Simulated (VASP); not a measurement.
# GeCN2 (R-3m) in VASP: further runs, part 2 of 2

VASP 6.6.1. The steps go on from the part before.

## (4) Single point, PBEsol

This run uses another cell than the first one, of 13.72 Å³/atom.

Contents of INCAR:

```
ALGO = Normal
EDIFF = 1E-6
ENCUT = 600
GGA = PS
GGA_COMPAT = F
ISIF = 2
ISMEAR = 0
LASPH = T
LCHARG = F
LREAL = F
LWAVE = F
NBANDS = 22
NELM = 120
PREC = Accurate
SIGMA = 0.05
```

Contents of KPOINTS:

```
k-points
0
Gamma
  6 6 6
```

Contents of POSCAR:

```
GeCN2
1.0
    1.7937903700      1.0356453500      4.9219572100
   -1.7937903700      1.0356453500      4.9219572100
    0.0000000000     -2.0712907100      4.9219572100
Ge C N
1 1 2
Direct
    0.0000000000      0.0000000000      0.0000000000
    0.5000000000      0.5000000000      0.5000000000
    0.4160956000      0.4160956000      0.4160956000
    0.5839044000      0.5839044000      0.5839044000
```

Potentials or basis: VASP PAW PBE potentials, release 64 (Ge_d, C, N).

Started as:

```
$ cat potpaw_PBE.64/Ge_d/POTCAR potpaw_PBE.64/C/POTCAR potpaw_PBE.64/N/POTCAR > POTCAR
$ mpirun -np 1 vasp_std > vasp.out
```

OUTCAR:

```text
EDIFF = 1E-6
   ENCUT = 600
   GGA = PS
   ISIF = 2
   ISMEAR = 0
   LASPH = T
   LREAL = F
   NELM = 120
   PREC = Accurate

 ion  position               nearest neighbor table
   1  0.000  0.000  0.000-
   2  0.500  0.500  0.500-   3 1.24   4 1.24
   3  0.416  0.416  0.416-   2 1.24
   4  0.584  0.584  0.584-   2 1.24

  LATTYP: Found a trigonal (rhomboedric) cell.
 ALAT       =     5.3400288351
 COS(alpha) =     0.7743235883

  Lattice vectors:

 A1 = (   1.7937903700,   1.0356453500,   4.9219572100)
 A2 = (  -1.7937903700,   1.0356453500,   4.9219572100)
 A3 = (   0.0000000000,  -2.0712907100,   4.9219572100)

Analysis of symmetry for initial positions (statically):
=====================================================================
 Subroutine PRICEL returns:
 Original cell was already a primitive cell.

 Routine SETGRP: Setting up the symmetry group for a
 trigonal (rhombohedral) supercell.
[... 167 lines left out ...]
  ---------------------------------------------------
  free energy    TOTEN  =       -30.59930182 eV

  energy without entropy =      -30.59930182  energy(sigma->0) =      -30.59930182

 E-fermi :   3.7358     XC(G=0):  -9.9147

 val. band max:        3.4425938344   @ k =   0.5000   0.5000   0.1667
 cond. band min:       4.3660528903   @ k =   0.5000   0.5000   0.5000
 fundamental gap:      0.9234590560
 Fermi energy:         3.7358465549

 k-point     1 :       0.0000    0.0000    0.0000
  band No.  band energies     occupation
      1     -21.2126      2.00000
      2     -21.2073      2.00000
      3     -21.2073      2.00000
      4     -21.1984      2.00000
      5     -21.1984      2.00000
      6     -15.7835      2.00000
[... 589 lines left out ...]
     21      13.1228      0.00000
     22      14.1415      0.00000

 [... further k-points ...]

------------------------ aborting loop because EDIFF is reached ----------------------------------------

  FORCE on cell =-STRESS in cart. coord.  units (eV):
  Direction    XX          YY          ZZ          XY          YZ          ZX
  --------------------------------------------------------------------------------------
  -------------------------------------------------------------------------------------
  Total       -1.1696244     -1.1696244     -0.9303209      0.0000000      0.0000000      0.0000000
  in kB      -34.1574295    -34.1574295    -27.1688667      0.0000000      0.0000000      0.0000000
  external PRESSURE =     -31.8279086 kB  Pullay stress =       0.0000000 kB

 VOLUME and BASIS-vectors are now :
 -----------------------------------------------------------------------------
  energy-cutoff  :      600.00
  volume of cell :       54.86
      direct lattice vectors                 reciprocal lattice vectors
     1.793790370  1.035645350  4.921957210     0.278739371  0.160930251  0.067723737
    -1.793790370  1.035645350  4.921957210    -0.278739371  0.160930251  0.067723737
     0.000000000 -2.071290710  4.921957210     0.000000000 -0.321860502  0.067723736

 POSITION                                       TOTAL-FORCE (eV/Angst)
 -----------------------------------------------------------------------------------
      0.00000      0.00000      0.00000         0.000000     -0.000000     -0.000000
      0.00000     -0.00000      7.38294        -0.000000     -0.000000     -0.000000
      0.00000     -0.00000      6.14401         0.000000      0.000000     -0.182980
      0.00000     -0.00000      8.62186         0.000000     -0.000000      0.182980
 -----------------------------------------------------------------------------------
    total drift:                                0.000000      0.000000     -0.000000

  FREE ENERGIE OF THE ION-ELECTRON SYSTEM (eV)
  ---------------------------------------------------
  free  energy   TOTEN  =       -30.5993018230 eV

  energy  without entropy=      -30.5993018230  energy(sigma->0) =      -30.59930182
```

stdout:

```text
POSCAR found type information on POSCAR GeC N
 POSCAR found :  3 types and       4 ions
 scaLAPACK will be used
 -----------------------------------------------------------------------------
|                                                                             |
|                                                                             |
|     You enforced a specific xc type in the INCAR file but a different       |
|     I HOPE YOU KNOW WHAT YOU ARE DOING!                                     |
|                                                                             |
 -----------------------------------------------------------------------------

 LDA part: xc-table for (Slater+PW92), standard interpolation
 POSCAR, INCAR and KPOINTS ok, starting setup
 FFT: planning ... GRIDC
 FFT: planning ... GRID_SOFT
 FFT: planning ... GRID
 WAVECAR not read
 entering main loop
```

Run time: 65 s. Hardware: 1 thread of Intel Xeon 8481C, shared host; peak memory 0.35 GiB.

Results:

- Free energy: -30.5993 eV
- Pressure: -3.2 GPa
- Largest force: 0.183 eV/Å
- Band gap on the k mesh: 0.92 eV (least direct gap 1.94 eV)

Forces on the atoms (eV/Å):
```
Ge   0.000  0.000  0.000
C    0.000  0.000  0.000
N    0.000  0.000 -0.183
N    0.000  0.000  0.183
```

Caveat: the cell stands under tension; the PAW data sets were made with another functional, which shifts forces and pressure a little. A k mesh can miss the band edges.

## (5) Single point, PBEsol

This run uses another cell than the first one, of 13.58 Å³/atom.

Contents of INCAR:

```
SYSTEM = GeCN2
PREC     = Accurate       ! precision mode
ENCUT    = 600            ! plane-wave cutoff, eV
EDIFF    = 1E-6           ! SCF threshold, eV
ISMEAR   = 0              ! smearing method
SIGMA    = 0.05           ! smearing width, eV
LREAL    = .FALSE.        ! projectors in reciprocal space
LASPH    = .TRUE.         ! aspherical terms in the spheres
NELM     = 120            ! most SCF steps
ALGO     = Normal         ! electronic algorithm
ISIF     = 2              ! what is computed and relaxed
LWAVE    = .FALSE.        ! write WAVECAR
LCHARG   = .FALSE.        ! write CHGCAR
GGA      = PS             ! functional
NBANDS   = 22             ! bands
GGA_COMPAT= .FALSE.
```

Contents of KPOINTS:

```
Automatic mesh
0
G
  6 6 6
  0 0 0
```

Contents of POSCAR:

```
GeCN2
1.0
    1.7937903700      1.0356453500      4.8727376379
   -1.7937903700      1.0356453500      4.8727376379
    0.0000000000     -2.0712907100      4.8727376379
Ge C N
1 1 2
Direct
    0.0000000000      0.0000000000      0.0000000000
    0.5000000000      0.5000000000      0.5000000000
    0.4160956000      0.4160956000      0.4160956000
    0.5839044000      0.5839044000      0.5839044000
```

Started as:

```
$ cat potpaw_PBE.64/Ge_d/POTCAR potpaw_PBE.64/C/POTCAR potpaw_PBE.64/N/POTCAR > POTCAR
$ mpirun -np 1 vasp_std > vasp.out
```

It took 67 s on 1 thread of Intel Xeon 8481C, shared host; peak memory 0.28 GiB.

The run converged. Its results:

* Free energy: -30.5936 eV
* Pressure: -0.2 GPa
* Largest force: 1.136 eV/Å
* Band gap on the k mesh: 0.84 eV (least direct gap 1.86 eV)

Forces on the atoms (eV/Å):
```
Ge   0.000  0.000  0.000
C    0.000  0.000  0.000
N    0.000  0.000 -1.136
N    0.000  0.000  1.136
```

Stress tensor (GPa, compression positive):
```
-3.12  0.00  0.00
 0.00 -3.12  0.00
 0.00  0.00  5.63
```

Levels at points of the mesh, in eV from the valence-band top:
| k point | band 10 | band 11 | band 12 | band 13 | band 14 | band 15 | band 16 | band 17 | band 18 | band 19 |
| --- | --- | --- | --- | --- | --- | --- | --- | --- | --- | --- |
| (0.00, 0.00, 0.00) | -5.37 | -5.37 | -2.06 | -1.98 | -1.98 | 2.39 | 3.21 | 3.21 | 4.88 | 7.35 |
| (0.50, 0.00, 0.00) | -5.58 | -5.53 | -3.94 | -3.31 | -3.31 | 2.78 | 5.04 | 5.22 | 5.69 | 5.80 |
| (0.50, 0.50, 0.00) | -6.57 | -6.00 | -5.73 | -1.82 | -0.02 | 2.00 | 2.13 | 3.97 | 6.24 | 6.62 |
| (0.50, 0.50, 0.50) | -5.37 | -5.37 | -2.07 | -2.07 | -1.07 | 0.84 | 4.71 | 4.71 | 5.04 | 5.04 |

Caveat: the stress differs along the axes, from -3 to 6 GPa; the PAW data sets were made with another functional, which shifts forces and pressure a little.

## (6) Single point, PBEsol

This run uses another cell than the first one, of 13.44 Å³/atom.

Contents of INCAR:

```
SYSTEM = GeCN2
ALGO = Normal
EDIFF = 1E-6
ENCUT = 600
GGA = PS
GGA_COMPAT = .FALSE.
ISIF = 2
ISMEAR = 0
LASPH = .TRUE.
LCHARG = .FALSE.
LREAL = .FALSE.
LWAVE = .FALSE.
NBANDS = 22
NELM = 120
PREC = Accurate
SIGMA = 0.05
```

Contents of KPOINTS:

```
k-points
0
G
  6 6 6
  0 0 0
```

Contents of POSCAR:

```
GeCN2
1.0
    1.7937903700      1.0356453500      4.8235180658
   -1.7937903700      1.0356453500      4.8235180658
    0.0000000000     -2.0712907100      4.8235180658
Ge C N
1 1 2
Direct
    0.0000000000      0.0000000000      0.0000000000
    0.5000000000      0.5000000000      0.5000000000
    0.4160956000      0.4160956000      0.4160956000
    0.5839044000      0.5839044000      0.5839044000
```

Potentials or basis: VASP PAW PBE potentials, release 64 (Ge_d, C, N).

Started as:

```
$ cat potpaw_PBE.64/Ge_d/POTCAR potpaw_PBE.64/C/POTCAR potpaw_PBE.64/N/POTCAR > POTCAR
$ mpirun -np 1 vasp_std > vasp.out
```

It took 60 s on 1 thread of Intel Xeon 8481C, shared host; peak memory 0.28 GiB.

It converged, with:

| Item | Value |
| --- | --- |
| Free energy | -30.5582 eV |
| Pressure | 3.0 GPa |
| Largest force | 2.177 eV/Å |
| Band gap on the k mesh | 0.77 eV (least direct gap 1.79 eV) |

Forces in eV/Å, atoms in the order of the input:
```
Ge   0.000  0.000  0.000
C    0.000  0.000  0.000
N    0.000  0.000 -2.177
N    0.000  0.000  2.177
```

Stress tensor (GPa, compression positive):
```
-2.81  0.00  0.00
 0.00 -2.81  0.00
 0.00  0.00 14.63
```

Levels at points of the mesh, in eV from the valence-band top:
| k point | band 10 | band 11 | band 12 | band 13 | band 14 | band 15 | band 16 | band 17 | band 18 | band 19 |
| --- | --- | --- | --- | --- | --- | --- | --- | --- | --- | --- |
| (0.00, 0.00, 0.00) | -5.52 | -5.45 | -2.04 | -2.04 | -2.02 | 2.36 | 3.22 | 3.22 | 4.88 | 7.49 |
| (0.50, 0.00, 0.00) | -5.67 | -5.64 | -3.97 | -3.39 | -3.32 | 2.78 | 5.13 | 5.28 | 5.84 | 5.84 |
| (0.50, 0.50, 0.00) | -6.65 | -6.16 | -5.71 | -1.86 | -0.02 | 2.02 | 2.20 | 3.99 | 6.21 | 6.67 |
| (0.50, 0.50, 0.50) | -5.52 | -5.52 | -2.13 | -2.13 | -1.04 | 0.77 | 4.69 | 4.69 | 5.14 | 5.14 |

Caveat: the stress differs along the axes, from -3 to 15 GPa; the PAW data sets were made with another functional, which shifts forces and pressure a little. A k mesh can miss the band edges.

## (7) The runs side by side

```tsv
cell	gap on the mesh (eV)	pressure (GPa)	largest force (eV/Å)
a = 5.431 Å, angles 38.6°, 4 atoms	1.08	-8.6	1.49
a = 5.385 Å, angles 38.9°, 4 atoms	1.00	-6.0	0.69
a = 5.340 Å, angles 39.3°, 4 atoms	0.92	-3.2	0.18
a = 5.295 Å, angles 39.6°, 4 atoms	0.84	-0.2	1.14
a = 5.249 Å, angles 40.0°, 4 atoms	0.77	3.0	2.18
```

Alike in all rows: task single point; level PBEsol; potentials or basis VASP PAW PBE potentials, release 64 (Ge_d, C, N); no spin polarisation; k mesh 6 × 6 × 6; cutoff (eV) 600; smearing gaussian 0.05 eV.

Caveats: the PAW data sets were made with another functional, which shifts forces and pressure a little; the stress differs along the axes, from -18 to -4 GPa (at least some runs); the stress differs along the axes, from -11 to -4 GPa (at least some runs); the cell stands under tension (at least some runs); the stress differs along the axes, from -3 to 6 GPa (at least some runs); the stress differs along the axes, from -3 to 15 GPa (at least some runs).

Total energies depend on the potentials used, so only differences within one code and one set of settings carry meaning.
